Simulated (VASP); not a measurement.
Input of a VASP 6.6.1 run:

Contents of INCAR:

```
SYSTEM = FeO
  PREC = Accurate
  ENCUT = 700
  EDIFF = 1E-6
  ISMEAR = -1
  SIGMA = 0.05
  LREAL = .False.
  LASPH = .True.
  NELM = 200
  ALGO = Normal
  ISIF = 2
  LWAVE = .False.
  LCHARG = .True.
  ISPIN = 2
  MAGMOM = 3 0
  LORBIT = 11
  LMAXMIX = 4
  LELF = .True.
  LVHAR = .True.
  NBANDS = 22
  GGA_COMPAT = .False.
```

The input KPOINTS:

```
Automatic mesh
0
Gamma
  12 12 12
  0 0 0
```

Contents of POSCAR:

```
FeO
1.0
   -1.5913507171      1.5913507171      2.0694093304
    1.5913507171     -1.5913507171      2.0694093304
    1.5913507171      1.5913507171     -2.0694093304
Fe O
1 1
Direct
    0.0000000000      0.0000000000      0.0000000000
    0.5000000000      0.5000000000      0.0000000000
```

Potentials or basis: VASP PAW LDA potentials, release 64 (Fe_sv, O).

Command:

```bash
$ cat potpaw_LDA.64/Fe_sv/POTCAR potpaw_LDA.64/O/POTCAR > POTCAR
$ mpirun -np 1 vasp_std > vasp.out
```

Task: Predict the site moments.

Result: Fe +3.41; O +0.31 μB.

Task: Estimate the band gap on the k mesh.

Result: Zero (filled and empty bands overlap).

Stress tensor (GPa, compression positive):
```
-21.96   0.00   0.00
  0.00 -21.96   0.00
  0.00   0.00 -19.66
```

Caveat: the cell stands under tension; a cell with one magnetic atom can't hold antiferromagnetic order, which such compounds often take; semilocal functionals often make such compounds metallic where correlation or magnetic order opens a gap, which also shifts bond lengths. With open d or f shells a metallic result of LDA can be an artefact of self-interaction; +U or a hybrid may open a gap.

Run time: the LDA single point behind this (2 atoms in its input) took 2.9 min (wall time) on one MPI rank of AMD EPYC 7R13 (Zen 3). The host was shared with other jobs, which can slow a run.
